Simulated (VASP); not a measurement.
Input of a VASP 6.6.1 run:

The input INCAR:

```
  PREC = Accurate
  ENCUT = 400
  EDIFF = 1E-8
  ISMEAR = -1
  SIGMA = 0.08
  LREAL = F
  LASPH = T
  NELM = 120
  ALGO = Normal
  ISIF = 2
  LWAVE = F
  LCHARG = F
  GGA = PS
  LEFG = T
  NBANDS = 8
  GGA_COMPAT = F
```

Contents of KPOINTS:

```
regular mesh
0
Gamma
  12 12 12
```

The input POSCAR:

```
Sb
1.0
    3.0968000000      0.0000000000      0.0000000000
    0.0000000000      3.0968000000      0.0000000000
    0.0000000000      0.0000000000      3.1600000000
Sb
1
Direct
    0.0000000000      0.0000000000      0.0000000000
```

Potentials or basis: VASP PAW PBE potentials, release 64 (Sb).

Run with:

```bash
$ cat potpaw_PBE.64/Sb/POTCAR > POTCAR
$ mpirun -np 1 vasp_std > vasp.out
```

(1) What does it give for the pressure?

(2) What does it give for the band gap on the k mesh?

Answers

(1) -2.8 GPa.

(2) zero (an odd number of electrons rules out a gap without spin polarisation).

Caveat: the cell differs from its parent crystal (equal xx and yy strain of -2 %); without QUAD_EFG the Cq values of the log hold for a quadrupole moment of 1 mb, not for the nuclei; the PAW data sets were made with another functional, which shifts forces and pressure a little; spin-orbit coupling is left out, which moves the levels of the heavy elements; an odd number of electrons without spin polarisation forces a metal; a magnetic or distorted state may lie lower.

The VASP run behind this took 18 s of wall time on one MPI rank of Intel Xeon 8481C. The host was shared with other jobs, which can slow a run.
